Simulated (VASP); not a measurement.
Input of a VASP 6.6.1 run:

Contents of INCAR:

```
PREC = Accurate
ENCUT = 400
EDIFF = 1E-6
ISMEAR = 1
SIGMA = 0.1
LREAL = False
LASPH = True
NELM = 120
ALGO = Normal
ISIF = 2
LWAVE = False
LCHARG = False
LDIPOL = True
IDIPOL = 3
DIPOL = 0.5 0.5 0.685
GGA = PE
IVDW = 12
NBANDS = 14
GGA_COMPAT = False
NELMDL = -8
```

The input KPOINTS:

```
regular mesh
0
Gamma
  15 15 1
```

The input POSCAR:

```
Al
1.0
    1.4511908816      2.5135363384      0.0000000000
   -2.9023817632      0.0000000000      0.0000000000
    0.0000000000      0.0000000000     29.9800269830
Al
4
Direct
    0.0000000000      0.0000000000      0.5702618615
    0.6666666667      0.3333333333      0.6462098867
    0.3333333333      0.6666666667      0.7230228238
    0.0000000000      0.0000000000      0.8004111117
```

Potentials or basis: VASP PAW PBE potentials, release 64 (Al).

Launch:

```sh
$ cat potpaw_PBE.64/Al/POTCAR > POTCAR
$ mpirun -np 1 vasp_std > vasp.out
```

(1) What does it give for the largest force?

(2) Estimate the band gap on the k mesh.

(3) Predict the dispersion energy per atom.

Answers

(1) 0.221 eV/Å.

(2) zero (bands 6 and 7 overlap by 1.90 eV).

(3) -0.248 eV.

Timing: the PBE+D3(BJ) single point behind this (4 atoms in its input) took 1.8 min of wall time on one MPI rank of Intel Xeon 8481C. The host was shared with other jobs, which can slow a run.
